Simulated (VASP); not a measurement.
# AlPH in VASP: notebook

Runs on AlPH. Level: PBE+D3(BJ). Tasks: single point.

All numbers are computed with VASP 6.6.1; they aren't measurements. Logs are shortened: lines on timing, memory, paths and dates and some standing lists are left out, and cuts for length are marked.

## Step 1: The cell of the first run

The cell holds a slab with vacuum, 3 atoms: a = 3.926 Å, b = 3.926 Å, c = 17.009 Å, α = 90.00°, β = 90.00°, γ = 120.00°.

## Step 2: Single point, PBE+D3(BJ), collinear spin

File INCAR:

```
ALGO = Normal
DIPOL = 0.5 0.5 0.300
EDIFF = 1E-6
ENCUT = 400
GGA = PE
GGA_COMPAT = False
IDIPOL = 3
ISIF = 2
ISMEAR = 0
ISPIN = 2
IVDW = 12
LASPH = True
LCHARG = False
LDIPOL = True
LORBIT = 11
LREAL = False
LWAVE = False
MAGMOM = 0 0 1
NBANDS = 16
NELM = 200
NELMDL = -8
PREC = Accurate
SIGMA = 0.05
```

File KPOINTS:

```
k-points
0
Gamma
  9 9 1
```

File POSCAR:

```
AlPH
1.0
    3.9263056458      0.0000000000      0.0000000000
   -1.9631528229      3.4002804323      0.0000000000
    0.0000000000      0.0000000000     17.0087508995
Al P H
1 1 1
Direct
    0.3333333333      0.6666666667      0.2356875542
    0.6666666667      0.3333333333      0.2351730602
    1.2222222222     -0.2222222222      0.4279415310
```

Potentials or basis: VASP PAW PBE potentials, release 64 (Al, P, H).

Launch:

```bash
cat potpaw_PBE.64/Al/POTCAR potpaw_PBE.64/P/POTCAR potpaw_PBE.64/H/POTCAR > POTCAR
mpirun -np 1 vasp_std > vasp.out
```

OUTCAR:

```text
EDIFF = 1E-6
   ENCUT = 400
   GGA = PE
   ISIF = 2
   ISMEAR = 0
   ISPIN = 2
   IVDW = 12
   LASPH = True
   LORBIT = 11
   LREAL = False
   NELM = 200
   NELMDL = -8
   PREC = Accurate
 IVDW          = 12

 ion  position               nearest neighbor table
   1  0.333  0.667  0.236-   2 2.27   2 2.27   2 2.27
   2  0.667  0.333  0.235-   1 2.27   1 2.27   1 2.27
   3  0.222  0.778  0.428-

  LATTYP: Found a hexagonal cell.
 ALAT       =     3.9263056458
 C/A-ratio  =     4.3319986863

  Lattice vectors:

 A1 = (   3.9263056458,   0.0000000000,   0.0000000000)
 A2 = (  -1.9631528229,   3.4002804323,   0.0000000000)
 A3 = (   0.0000000000,   0.0000000000,  17.0087508995)

Analysis of symmetry for initial positions (statically):
=====================================================================
 Subroutine PRICEL returns:
 Original cell was already a primitive cell.

 Routine SETGRP: Setting up the symmetry group for a
 hexagonal supercell.

 Subroutine GETGRP returns: Found  2 space group operations
 (whereof  2 operations were pure point group operations)
 out of a pool of 24 trial point group operations.

The static configuration has the point symmetry C_1h.

Analysis of symmetry for dynamics (positions and initial velocities):
=====================================================================
 Subroutine PRICEL returns:
 Original cell was already a primitive cell.

 Routine SETGRP: Setting up the symmetry group for a
 hexagonal supercell.

 Subroutine GETGRP returns: Found  2 space group operations
 (whereof  2 operations were pure point group operations)
 out of a pool of 24 trial point group operations.

The dynamic configuration has the point symmetry C_1h.

Analysis of structural, dynamic, and magnetic symmetry:
=====================================================================
 Subroutine PRICEL returns:
 Original cell was already a primitive cell.

 Routine SETGRP: Setting up the symmetry group for a
 hexagonal supercell.

 Subroutine GETGRP returns: Found  2 space group operations
 (whereof  2 operations were pure point group operations)
 out of a pool of 24 trial point group operations.

The overall configuration has the point symmetry C_1h.

 Subroutine INISYM returns: Found  2 space group operations
 (whereof  2 operations are pure point group operations),
 and found     1 'primitive' translations

----------------------------------------------------------------------------------------

                                     Primitive cell

  volume of cell :     227.0760

  direct lattice vectors                    reciprocal lattice vectors
     3.926305646  0.000000000  0.000000000     0.254692347  0.147046695  0.000000000
    -1.963152823  3.400280432  0.000000000     0.000000000  0.294093390  0.000000000
     0.000000000  0.000000000 17.008750900     0.000000000  0.000000000  0.058793265

  length of vectors
     3.926305646  3.926305646 17.008750900     0.294093390  0.294093390  0.058793265

  position of ions in fractional coordinates (direct lattice)
     0.333333333  0.666666667  0.235687554
     0.666666667  0.333333333  0.235173060
     0.222222222  0.777777778  0.427941531

  ion indices of the primitive-cell ions
   primitive index   ion index
                 1           1
                 2           2
                 3           3

----------------------------------------------------------------------------------------

 KPOINTS: k-points

Automatic generation of k-mesh.
 Grid dimensions read from file:
 generate k-points for:    9    9    1

 Generating k-lattice:

  Cartesian coordinates                     Fractional coordinates (reciprocal lattice)
     0.028299150  0.016338522  0.000000000     0.111111111 -0.000000000  0.000000000
     0.000000000  0.032677043  0.000000000     0.000000000  0.111111111  0.000000000
     0.000000000  0.000000000  0.058793265     0.000000000  0.000000000  1.000000000

  Length of vectors
     0.032677043  0.032677043  0.058793265

  Shift w.r.t. Gamma in fractional coordinates (k-lattice)
     0.000000000  0.000000000  0.000000000

 Subroutine IBZKPT returns following result:
 ===========================================

 Found     25 irreducible k-points:

 Following reciprocal coordinates:
            Coordinates               Weight
  0.000000  0.000000  0.000000      1.000000
  0.111111  0.000000  0.000000      4.000000
 -0.111111  0.111111  0.000000      2.000000
  0.222222  0.000000  0.000000      4.000000
 -0.222222  0.222222  0.000000      2.000000
  0.333333  0.000000  0.000000      4.000000
[... 16 lines left out ...]
 -0.222222 -0.444444  0.000000      4.000000
  0.444444  0.333333  0.000000      4.000000
   k-points           NKPTS =     25   k-points in BZ     NKDIM =     25   number of bands    NBANDS=     16
   number of dos      NEDOS =    301   number of ions     NIONS =      3
   total plane-waves  NPLWV =  87808
   dimension x,y,z NGX =    28 NGY =   28 NGZ =  112
   dimension x,y,z NGXF=    56 NGYF=   56 NGZF=  224
   ions per type =               1   1   1
   NGX,Y,Z   is equivalent  to a cutoff of  11.86, 11.86, 10.95 a.u.
   NGXF,Y,Z  is equivalent  to a cutoff of  23.71, 23.71, 21.89 a.u.
 SYSTEM =  unknown system
   PREC   = accura    normal or accurate (medium, high low for compatibility)
   ISTART =      0    job   : 0-new  1-cont  2-samecut
   ICHARG =      2    charge: 1-file 2-atom 10-const
   ISPIN  =      2    spin polarized calculation?
   LNONCOLLINEAR =      F non collinear calculations
   LSORBIT =      F    spin-orbit coupling
   LASPH  =      T    aspherical Exc in radial PAW
   ENCUT  =  400.0 eV  29.40 Ry    5.42 a.u.   6.40  6.40 27.74*2*pi/ulx,y,z
   NELM   =    200;   NELMIN=  2; NELMDL= -8     # of ELM steps
   EDIFF  = 0.1E-05   stopping-criterion for ELM
   LREAL  =      F    real-space projection
   EDIFFG = 0.1E-04   stopping-criterion for IOM
   NSW    =      0    number of steps for IOM
   IBRION =     -1    ionic relax: 0-MD 1-quasi-New 2-CG
   NFREE  =      0    steps in history (QN), initial steepest desc. (CG)
   ISIF   =      2    stress and relaxation
   ISYM   =      2    0-nonsym 1-usesym 2-fastsym
   POTIM  = 0.5000    time-step for ionic-motion
   TEBEG  =    0.0;   TEEND  =   0.0 temperature during run
   PSTRESS=    0.0 pullay stress
   NELECT =       9.0000    total number of electrons
   NUPDOWN=      -1.0000    fix difference up-down
   EMIN   =  10.00;   EMAX   =-10.00  energy-range for DOS
   EFERMI =   0.00;   METHOD = LEGACY
   ISMEAR =     0;   SIGMA  =   0.05  broadening in eV -4-tet -1-fermi 0-gaus
   EFERMI_NEDOS =   21; number of points for ismear=-14 and -15
   IALGO  =     38    algorithm
   IMIX   =      4    mixing-type and parameters
     AMIX     =   0.40;   BMIX     =  1.00
     AMIX_MAG =   1.60;   BMIX_MAG =  1.00
  volume/ion in A,a.u.               =      75.69       510.79
  Fermi-wavevector in a.u.,A,eV,Ry     =   0.558168  1.054785  4.238922  0.311552
  Thomas-Fermi vector in A             =   1.593076
   LORBIT       =     11    0 simple, 1 ext, 2 COOP (PROOUT), +10 PAW based schemes
   GGA     = PE    functional components
   LHFCALC =     F    Hartree Fock is set to
   AEXX    =    0.0000 exact exchange contribution
   IVDW    =    12    specifies the selected vdW correction
   LEPSILON=     F    determine dielectric tensor
   LRPA    =     F    only Hartree local field effects (RPA)
 spin polarized calculation
 Gauss-broadening in eV      SIGMA  =   0.05
  energy-cutoff  :      400.00
  volume of cell :      227.08
 maximum number of plane-waves:      4155
 NGX is ok and might be reduce to    28
   NGX = 13   NGY = 13   NGZ = 55

 dipolmoment           0.000000      0.000000      0.000047 electrons x Angstroem

 number of electron       8.9999999 magnetization       1.0000000

 dipolmoment           0.000000      0.000000     -0.001462 electrons x Angstroem

 Free energy of the ion-electron system (eV)
  ---------------------------------------------------
  ext. energy  EPLUGINS =         0.00000000
  ---------------------------------------------------
  free energy    TOTEN  =       -10.46430084 eV

  energy without entropy =      -10.46430084  energy(sigma->0) =      -10.46430084

 E-fermi :  -3.1847     XC(G=0):  -2.7847

 val. band max:       -3.4460959006   @ k =   0.3333   0.3333   0.0000
 cond. band min:      -1.4373703825   @ k =   0.0000   0.0000   0.0000
 fundamental gap:      2.0087255180
 Fermi energy:        -3.1847340410

 spin component 1

 k-point     1 :       0.0000    0.0000    0.0000
  band No.  band energies     occupation
      1     -14.0715      1.00000
      2      -6.3851      1.00000
      3      -5.0671      1.00000
      4      -4.3908      1.00000
      5      -4.3901      1.00000
      6      -0.9652      0.00000
[... 433 lines left out ...]
      3      -6.5740      1.00000
      4      -5.6013      1.00000
      5      -3.5937      1.00000
      6      -0.6448      0.00000
[... 8 lines left out ...]
     15       5.8206      0.00000
     16       6.0331      0.00000

 [... further k-points ...]

 spin component 2

 k-point     1 :       0.0000    0.0000    0.0000
  band No.  band energies     occupation
      1     -14.0540      1.00000
      2      -5.4037      1.00000
      3      -4.3787      1.00000
      4      -4.3780      1.00000
      5      -1.4374      0.00000
      6      -0.4126      0.00000
[... 433 lines left out ...]
      3      -6.5568      1.00000
      4      -3.6405      1.00000
      5      -0.8143      0.00000
      6       0.7456      0.00000
[... 8 lines left out ...]
     15       6.1581      0.00000
     16       6.5767      0.00000

 [... further k-points ...]

------------------------ aborting loop because EDIFF is reached ----------------------------------------

 vacuum level on the upper side and lower side of the slab       (xc-potential included)        -0.153        -0.154

 Edisp (eV)   -0.29179

 E8    (eV) :    -0.1216

  FORCE on cell =-STRESS in cart. coord.  units (eV):
  Direction    XX          YY          ZZ          XY          YZ          ZX
  --------------------------------------------------------------------------------------
  -------------------------------------------------------------------------------------
  Total      -0.08383    -0.06821    -0.25691     0.01352    -0.01603     0.02777
  in kB      -0.59145    -0.48126    -1.81269     0.09542    -0.11311     0.19591
  external pressure =       -0.96 kB  Pullay stress =        0.00 kB

 VOLUME and BASIS-vectors are now :
 -----------------------------------------------------------------------------
  energy-cutoff  :      400.00
  volume of cell :      227.08
      direct lattice vectors                 reciprocal lattice vectors
     3.926305646  0.000000000  0.000000000     0.254692347  0.147046695  0.000000000
    -1.963152823  3.400280432  0.000000000     0.000000000  0.294093390  0.000000000
     0.000000000  0.000000000 17.008750900     0.000000000  0.000000000  0.058793265

 POSITION                                       TOTAL-FORCE (eV/Angst)
 -----------------------------------------------------------------------------------
     -0.00000      2.26685      4.00875        -0.006297      0.003636      0.061603
      1.96315      1.13343      4.00000        -0.002181      0.001259      0.000884
     -0.65438      2.64466      7.27875         0.008478     -0.004895     -0.062487
 -----------------------------------------------------------------------------------
    total drift:                                0.000009     -0.000005      0.000099

  FREE ENERGIE OF THE ION-ELECTRON SYSTEM (eV)
  ---------------------------------------------------
  free  energy   TOTEN  =       -10.7560868943 eV

  energy  without entropy=      -10.7560868943  energy(sigma->0) =      -10.75608689

 vacuum level on the upper side and lower side of the slab         1.780         1.767

 total charge

# of ion       s       p       d       tot
------------------------------------------
    1        0.414   0.374   0.000   0.788
    2        1.005   1.597   0.000   2.601
    3        0.380   0.000   0.000   0.380
--------------------------------------------------
tot          1.798   1.971   0.000   3.769

 magnetization (x)

# of ion       s       p       d       tot
------------------------------------------
    1       -0.000  -0.001   0.000  -0.001
    2        0.001   0.015   0.000   0.016
    3        0.377   0.000   0.000   0.377
--------------------------------------------------
tot          0.378   0.014   0.000   0.391
```

Wall time 7.2 min (1 thread of Intel Xeon 8259CL, shared host); peak memory 0.41 GiB.

What came out:

```
Free energy                                           : -10.7561 eV
Largest force                                         : 0.063 eV/Å
Band gap on the k mesh                                : 2.01 eV (least direct gap 2.46 eV)
Net moment                                            : 1.00 μB per cell
Site moments                                          : Al -0.00; P +0.02; H +0.38 μB
Valence electrons inside the program's atomic spheres : Al 0.79; P 2.60; H 0.38
Dispersion energy per atom                            : -0.097 eV
```

Forces on the atoms (eV/Å):
```
Al  -0.006  0.004  0.062
P   -0.002  0.001  0.001
H    0.008 -0.005 -0.062
```

Levels at points of the mesh, in eV from the valence-band top:
Spin up:
```tsv
k point	band 2	band 3	band 4	band 5	band 6	band 7	band 8	band 9
(0.00, 0.00, 0.00)	-2.94	-1.62	-0.94	-0.94	2.48	4.57	4.58	4.66
```
Spin down:
| k point | band 1 | band 2 | band 3 | band 4 | band 5 | band 6 | band 7 | band 8 |
| --- | --- | --- | --- | --- | --- | --- | --- | --- |
| (0.00, 0.00, 0.00) | -10.61 | -1.96 | -0.93 | -0.93 | 2.01 | 3.03 | 4.57 | 4.58 |

## Step 3: Single point, PBE+D3(BJ), collinear spin

File INCAR:

```
SYSTEM = AlPH
PREC = Accurate ; ENCUT = 400
EDIFF = 1E-6 ; ISMEAR = 0
SIGMA = 0.05 ; LREAL = .False.
LASPH = .True. ; NELM = 200
ALGO = Normal ; ISIF = 2
LWAVE = .False. ; LCHARG = .False.
ISPIN = 2 ; MAGMOM = 0 0 1
LORBIT = 11 ; LDIPOL = .True.
IDIPOL = 3 ; DIPOL = 0.5 0.5 0.259
GGA = PE ; IVDW = 12
NBANDS = 16 ; GGA_COMPAT = .False.
NELMDL = -8
```

File KPOINTS:

```
regular mesh
0
Gamma
  9 9 1
  0 0 0
```

POSCAR: that of step 2 with these lines changed.

```diff
@@ -10,2 +10,2 @@
     0.6666666667      0.3333333333      0.2351730602
-    1.2222222222     -0.2222222222      0.4279415310
+    0.4444444444      0.5555555556      0.3050636070
```

Potentials or basis: VASP PAW PBE potentials, release 64 (Al, P, H).

Launch:

```bash
cat potpaw_PBE.64/Al/POTCAR potpaw_PBE.64/P/POTCAR potpaw_PBE.64/H/POTCAR > POTCAR
mpirun -np 1 vasp_std > vasp.out
```

Wall time 14 min (1 thread of Intel Xeon 8259CL, shared host); peak memory 0.42 GiB.

Results (log left out):

```yaml
Free_energy: -11.0180 eV
Largest_force: 4.714 eV/Å
Net_moment: 0.00 μB per cell
Valence_electrons_inside_the_program's_atomic_spheres: Al 0.89; P 2.56; H 0.61
Dispersion_energy_per_atom: -0.103 eV
```

Forces in eV/Å, atoms in the order of the input:
```
Al  -2.154  1.244 -3.235
P    0.218 -0.126 -0.915
H    1.936 -1.118  4.150
```

Levels at points of the mesh, in eV from the Fermi level:
Spin up:
```
           k point  band 3  band 4  band 5  band 6  band 7  band 8
(0.00, 0.00, 0.00)   -2.41   -2.09   -0.19    3.05    3.35    3.36
```
Spin down:
```
           k point  band 2  band 3  band 4  band 5  band 6  band 7  band 8  band 9
(0.00, 0.00, 0.00)   -5.31   -2.41   -2.09   -0.19    3.05    3.35    3.36    3.99
```

[end of part 1 of 2]
